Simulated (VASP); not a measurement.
Set up this calculation in VASP 6.6.1, as the native input.

```
Task                   : electric field gradients
Functional             : PBEsol
Potentials or basis    : VASP PAW PBE potentials, release 64 (Al)
Cutoff                 : 400 eV
k mesh                 : 14 × 14 × 14
Occupations            : fermi-dirac, width 0.05 eV
Spin                   : no spin polarisation
Dipole correction      : no
Further INCAR settings : ALGO = Normal; EDIFF = 1e-08; NBANDS = 8
```

The structure of Al lies in POSCAR:

```
Al
1.0
    0.0000000000      2.0846994000      2.0239800000
    2.0846994000      0.0000000000      2.0239800000
    2.0846994000      2.0846994000      0.0000000000
Al
1
Direct
    0.0000000000      0.0000000000      0.0000000000
```

This cell differs from its parent crystal: equal xx and yy strain of +3 %.

The input as run:

INCAR

```
PREC     = Accurate       # precision mode
ENCUT    = 400            # plane-wave cutoff, eV
EDIFF    = 1E-8           # SCF threshold, eV
ISMEAR   = -1             # smearing method
SIGMA    = 0.05           # smearing width, eV
LREAL    = F              # projectors in reciprocal space
LASPH    = T              # aspherical terms in the spheres
NELM     = 120            # most SCF steps
ALGO     = Normal         # electronic algorithm
ISIF     = 2              # what is computed and relaxed
LWAVE    = F              # write WAVECAR
LCHARG   = F              # write CHGCAR
GGA      = PS             # functional
LEFG     = T            
NBANDS   = 8              # bands
GGA_COMPAT= F
```

KPOINTS

```
Automatic mesh
0
Gamma
  14 14 14
```

Potentials or basis: VASP PAW PBE potentials, release 64 (Al).

Launch:

```sh
$ cat potpaw_PBE.64/Al/POTCAR > POTCAR
$ mpirun -np 1 vasp_std > vasp.out
```

It gave:

The pressure is -5.6 GPa and the band gap on the k mesh is zero (an odd number of electrons rules out a gap without spin polarisation). The largest electric field gradient by atom is Al -1.1 V/Å².

Caveat: the cell differs from its parent crystal (equal xx and yy strain of +3 %); the cell stands under tension; without QUAD_EFG the Cq values of the log hold for a quadrupole moment of 1 mb, not for the nuclei; the PAW data sets were made with another functional, which shifts forces and pressure a little.

Run time: 30 s on 1 thread of AMD EPYC (Zen 3), with other jobs on the host, peak memory 0.1 GiB.
